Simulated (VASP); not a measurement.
# CsH (P6_3/mmc) in VASP: single point with PBE

Aim: the single point of CsH with PBE.

All numbers are computed with VASP 6.6.1; they aren't measurements. Logs are shortened: lines on timing, memory, paths and dates and some standing lists are left out, and cuts for length are marked.

### 1 The cell of the first run

The structure is hexagonal, space group P6_3/mmc (No. 194). Conventional cell: a = 5.322 Å, b = 5.322 Å, c = 6.362 Å, α = 90.00°, β = 90.00°, γ = 120.00°. Within 4.0 Å of Cs (site symmetry -6m2) lie 5 H at 3.07 to 3.18 Å. H (site symmetry -6m2) has 5 Cs at 3.07 to 3.18 Å within 4.0 Å.

### 2 Single point, PBE (epitaxial xy strain -0.3%)

INCAR

```
PREC = Accurate ; ENCUT = 500
EDIFF = 1E-6 ; ISMEAR = -1
SIGMA = 0.02 ; LREAL = False
LASPH = True ; NELM = 120
ALGO = Normal ; ISIF = 2
LWAVE = False ; LCHARG = False
GGA = PE ; NBANDS = 18
GGA_COMPAT = False
```

KPOINTS

```
Automatic mesh
0
Gamma
  6 6 4
```

POSCAR

```
CsH
1.0
    5.3223341318     -0.0000000001      0.0000000000
   -2.6611670658      4.6092765656      0.0000000000
    0.0000000000      0.0000000000      6.3617673500
Cs H
2 2
Direct
    0.3333333333      0.6666666667     -0.0625000000
    0.6666666667      0.3333333333      0.4375000000
    0.3333333333      0.6666666667      0.4375000000
    0.6666666667      0.3333333333      0.9375000000
```

Potentials or basis: VASP PAW PBE potentials, release 64 (Cs_sv, H).

Command:

```bash
$ cat potpaw_PBE.64/Cs_sv/POTCAR potpaw_PBE.64/H/POTCAR > POTCAR
$ mpirun -np 1 vasp_std > vasp.out
```

OUTCAR:

```text
PREC = Accurate
   ENCUT = 500
   EDIFF = 1E-6
   ISMEAR = -1
   LREAL = False
   LASPH = True
   NELM = 120
   ISIF = 2
   GGA = PE

 ion  position               nearest neighbor table
   1  0.333  0.667  0.938-
   2  0.667  0.333  0.438-
   3  0.333  0.667  0.438-
   4  0.667  0.333  0.938-

  LATTYP: Found a hexagonal cell.
 ALAT       =     5.3223341318
 C/A-ratio  =     1.1952964982

  Lattice vectors:

 A1 = (   5.3223341318,  -0.0000000001,   0.0000000000)
 A2 = (  -2.6611670658,   4.6092765656,   0.0000000000)
 A3 = (   0.0000000000,   0.0000000000,   6.3617673500)

Analysis of symmetry for initial positions (statically):
=====================================================================
 Subroutine PRICEL returns:
 Original cell was already a primitive cell.

 Routine SETGRP: Setting up the symmetry group for a
 hexagonal supercell.

 Subroutine GETGRP returns: Found 24 space group operations
 (whereof  6 operations were pure point group operations)
 out of a pool of 24 trial point group operations.

The static configuration has the point symmetry C_3v.
 The point group associated with its full space group is D_6h.

Analysis of symmetry for dynamics (positions and initial velocities):
=====================================================================
 Subroutine PRICEL returns:
 Original cell was already a primitive cell.

 Routine SETGRP: Setting up the symmetry group for a
 hexagonal supercell.

 Subroutine GETGRP returns: Found 24 space group operations
 (whereof  6 operations were pure point group operations)
 out of a pool of 24 trial point group operations.

The dynamic configuration has the point symmetry C_3v.
 The point group associated with its full space group is D_6h.

 Subroutine INISYM returns: Found 24 space group operations
 (whereof  6 operations are pure point group operations),
 and found     1 'primitive' translations

----------------------------------------------------------------------------------------

                                     Primitive cell

  volume of cell :     156.0676

  direct lattice vectors                    reciprocal lattice vectors
     5.322334132 -0.000000000  0.000000000     0.187887490  0.108476893  0.000000000
    -2.661167066  4.609276566  0.000000000     0.000000000  0.216953786  0.000000000
     0.000000000  0.000000000  6.361767350     0.000000000  0.000000000  0.157189024

  length of vectors
     5.322334132  5.322334132  6.361767350     0.216953786  0.216953786  0.157189024

  position of ions in fractional coordinates (direct lattice)
     0.333333333  0.666666667  0.937500000
     0.666666667  0.333333333  0.437500000
     0.333333333  0.666666667  0.437500000
     0.666666667  0.333333333  0.937500000

  ion indices of the primitive-cell ions
   primitive index   ion index
                 1           1
                 2           2
                 3           3
                 4           4

----------------------------------------------------------------------------------------

 KPOINTS: Automatic mesh

Automatic generation of k-mesh.
 Grid dimensions read from file:
 generate k-points for:    6    6    4

 Generating k-lattice:

  Cartesian coordinates                     Fractional coordinates (reciprocal lattice)
     0.031314582  0.018079482  0.000000000     0.166666667  0.000000000  0.000000000
     0.000000000  0.036158964  0.000000000    -0.000000000  0.166666667  0.000000000
     0.000000000  0.000000000  0.039297256     0.000000000  0.000000000  0.250000000

  Length of vectors
     0.036158964  0.036158964  0.039297256

  Shift w.r.t. Gamma in fractional coordinates (k-lattice)
     0.000000000  0.000000000  0.000000000

 Subroutine IBZKPT returns following result:
 ===========================================

 Found     21 irreducible k-points:

 Following reciprocal coordinates:
            Coordinates               Weight
  0.000000  0.000000  0.000000      1.000000
  0.166667  0.000000  0.000000      6.000000
  0.333333  0.000000  0.000000      6.000000
  0.500000  0.000000  0.000000      3.000000
  0.166667  0.166667  0.000000      6.000000
  0.333333  0.166667  0.000000     12.000000
[... 13 lines left out ...]
  0.333333  0.166667  0.500000     12.000000
  0.333333  0.333333  0.500000      2.000000
   k-points           NKPTS =     21   k-points in BZ     NKDIM =     21   number of bands    NBANDS=     18
   number of dos      NEDOS =    301   number of ions     NIONS =      4
   total plane-waves  NPLWV =  76800
   dimension x,y,z NGX =    40 NGY =   40 NGZ =   48
   dimension x,y,z NGXF=    80 NGYF=   80 NGZF=   96
   ions per type =               2   2
   NGX,Y,Z   is equivalent  to a cutoff of  12.49, 12.49, 12.54 a.u.
   NGXF,Y,Z  is equivalent  to a cutoff of  24.99, 24.99, 25.09 a.u.
 SYSTEM =  unknown system
   PREC   = accura    normal or accurate (medium, high low for compatibility)
   ISTART =      0    job   : 0-new  1-cont  2-samecut
   ICHARG =      2    charge: 1-file 2-atom 10-const
   ISPIN  =      1    spin polarized calculation?
   LNONCOLLINEAR =      F non collinear calculations
   LSORBIT =      F    spin-orbit coupling
   LASPH  =      T    aspherical Exc in radial PAW
   ENCUT  =  500.0 eV  36.75 Ry    6.06 a.u.   9.70  9.70 11.60*2*pi/ulx,y,z
   NELM   =    120;   NELMIN=  2; NELMDL= -5     # of ELM steps
   EDIFF  = 0.1E-05   stopping-criterion for ELM
   LREAL  =      F    real-space projection
   EDIFFG = 0.1E-04   stopping-criterion for IOM
   NSW    =      0    number of steps for IOM
   IBRION =     -1    ionic relax: 0-MD 1-quasi-New 2-CG
   NFREE  =      0    steps in history (QN), initial steepest desc. (CG)
   ISIF   =      2    stress and relaxation
   ISYM   =      2    0-nonsym 1-usesym 2-fastsym
   POTIM  = 0.5000    time-step for ionic-motion
   TEBEG  =    0.0;   TEEND  =   0.0 temperature during run
   PSTRESS=    0.0 pullay stress
   NELECT =      20.0000    total number of electrons
   NUPDOWN=      -1.0000    fix difference up-down
   EMIN   =  10.00;   EMAX   =-10.00  energy-range for DOS
   EFERMI =   0.00;   METHOD = LEGACY
   ISMEAR =    -1;   SIGMA  =   0.02  broadening in eV -4-tet -1-fermi 0-gaus
   EFERMI_NEDOS =   21; number of points for ismear=-14 and -15
   IALGO  =     38    algorithm
   IMIX   =      4    mixing-type and parameters
     AMIX     =   0.40;   BMIX     =  1.00
     AMIX_MAG =   1.60;   BMIX_MAG =  1.00
  volume/ion in A,a.u.               =      39.02       263.30
  Fermi-wavevector in a.u.,A,eV,Ry     =   0.825367  1.559718  9.268713  0.681231
  Thomas-Fermi vector in A             =   1.937214
   LORBIT       =      0    0 simple, 1 ext, 2 COOP (PROOUT), +10 PAW based schemes
   GGA     = PE    functional components
   LHFCALC =     F    Hartree Fock is set to
   AEXX    =    0.0000 exact exchange contribution
   IVDW    =     0    specifies the selected vdW correction
   LEPSILON=     F    determine dielectric tensor
   LRPA    =     F    only Hartree local field effects (RPA)
 non-spin polarized calculation
  energy-cutoff  :      500.00
  volume of cell :      156.07
 maximum number of plane-waves:      3995
 NGX is ok and might be reduce to    40
   NGX = 19   NGY = 19   NGZ = 23

 number of electron      19.9999996 magnetization

 Free energy of the ion-electron system (eV)
  ---------------------------------------------------
  ext. energy  EPLUGINS =         0.00000000
  ---------------------------------------------------
  free energy    TOTEN  =        -9.01400445 eV

  energy without entropy =       -9.01400445  energy(sigma->0) =       -9.01400445

 E-fermi :  -0.1492     XC(G=0):  -6.3646

 val. band max:       -0.6350745967   @ k =   0.3333   0.3333   0.5000
 cond. band min:       2.3255242204   @ k =   0.3333   0.0000   0.2500
 fundamental gap:      2.9605988171
 Fermi energy:        -0.1492389527

 k-point     1 :       0.0000    0.0000    0.0000
  band No.  band energies     occupation
      1     -21.8656      2.00000
      2     -21.7711      2.00000
      3      -8.9794      2.00000
      4      -8.7111      2.00000
      5      -8.7111      2.00000
      6      -8.5012      2.00000
[... 10 lines left out ...]
     17       4.6921      0.00000
     18       5.0839      0.00000

 k-point     2 :       0.1667    0.0000    0.0000
  band No.  band energies     occupation
      1     -21.8583      2.00000
      2     -21.7750      2.00000
      3      -8.9406      2.00000
      4      -8.7518      2.00000
      5      -8.7355      2.00000
      6      -8.5546      2.00000
[... 10 lines left out ...]
     17       4.9374      0.00000
     18       5.1328      0.00000

 k-point     3 :       0.3333    0.0000    0.0000
  band No.  band energies     occupation
      1     -21.8406      2.00000
      2     -21.7861      2.00000
      3      -8.8410      2.00000
      4      -8.8356      2.00000
      5      -8.7784      2.00000
      6      -8.6510      2.00000
[... 10 lines left out ...]
     17       5.5706      0.00000
     18       6.1393      0.00000

 k-point     4 :       0.5000    0.0000    0.0000
  band No.  band energies     occupation
      1     -21.8274      2.00000
      2     -21.7960      2.00000
      3      -8.8787      2.00000
      4      -8.7980      2.00000
      5      -8.7612      2.00000
      6      -8.6944      2.00000
[... 312 lines left out ...]
      4      -8.9306      2.00000
      5      -8.6423      2.00000
      6      -8.6423      2.00000
[... 10 lines left out ...]
     17       6.2868      0.00000
     18       6.2868      0.00000

 k-point    20 :       0.3333    0.1667    0.5000
  band No.  band energies     occupation
      1     -21.8113      2.00000
      2     -21.8113      2.00000
      3      -9.0060      2.00000
      4      -9.0060      2.00000
      5      -8.6741      2.00000
      6      -8.6741      2.00000
[... 10 lines left out ...]
     17       6.0970      0.00000
     18       6.0970      0.00000

 k-point    21 :       0.3333    0.3333    0.5000
  band No.  band energies     occupation
      1     -21.8104      2.00000
      2     -21.8104      2.00000
      3      -9.0150      2.00000
      4      -9.0150      2.00000
      5      -8.7090      2.00000
      6      -8.7090      2.00000
[... 10 lines left out ...]
     17       5.3957      0.00000
     18       5.3957      0.00000

------------------------ aborting loop because EDIFF is reached ----------------------------------------

  FORCE on cell =-STRESS in cart. coord.  units (eV):
  Direction    XX          YY          ZZ          XY          YZ          ZX
  --------------------------------------------------------------------------------------
  -------------------------------------------------------------------------------------
  Total        0.0924519      0.0924519      0.1548738      0.0000000     -0.0000000      0.0000000
  in kB        0.9491035      0.9491035      1.5899222      0.0000000     -0.0000000      0.0000000
  external PRESSURE =       1.1627097 kB  Pullay stress =       0.0000000 kB

 VOLUME and BASIS-vectors are now :
 -----------------------------------------------------------------------------
  energy-cutoff  :      500.00
  volume of cell :      156.07
      direct lattice vectors                 reciprocal lattice vectors
     5.322334132 -0.000000000  0.000000000     0.187887490  0.108476893  0.000000000
    -2.661167066  4.609276566  0.000000000     0.000000000  0.216953786  0.000000000
     0.000000000  0.000000000  6.361767350     0.000000000  0.000000000  0.157189024

 POSITION                                       TOTAL-FORCE (eV/Angst)
 -----------------------------------------------------------------------------------
     -0.00000      3.07285      5.96416         0.000000     -0.000000      0.000000
      2.66117      1.53643      2.78327        -0.000000      0.000000      0.000000
     -0.00000      3.07285      2.78327        -0.000000     -0.000000     -0.000000
      2.66117      1.53643      5.96416        -0.000000     -0.000000      0.000000
 -----------------------------------------------------------------------------------
    total drift:                               -0.000000      0.000000      0.000000

  FREE ENERGIE OF THE ION-ELECTRON SYSTEM (eV)
  ---------------------------------------------------
  free  energy   TOTEN  =        -9.0140044535 eV

  energy  without entropy=       -9.0140044535  energy(sigma->0) =       -9.01400445
```

Run time: 65 s. Hardware: 1 thread of Intel Xeon 8481C, shared host; peak memory 0.26 GiB.

What came out:

- Free energy: -9.0140 eV
- Pressure: 0.1 GPa
- Band gap on the k mesh: 2.96 eV (least direct gap 3.09 eV)

Levels at points of the mesh, in eV from the valence-band top:
```
           k point  band 8  band 9  band 10  band 11  band 12  band 13
(0.00, 0.00, 0.00)   -7.70   -1.31    -0.79     4.20     4.49     4.49
(0.50, 0.00, 0.00)   -7.85   -0.57    -0.44     3.03     3.94     4.58
(0.00, 0.00, 0.50)   -7.97   -0.60    -0.60     4.23     4.23     4.28
(0.50, 0.00, 0.50)   -7.80   -0.09    -0.09     3.00     3.00     4.88
```

Caveat: the cell differs from its parent crystal (epitaxial xy strain -0.3%); the structure was generated, so it needn't be the stable form of CsH; spin-orbit coupling is left out, which moves the levels of the heavy elements.
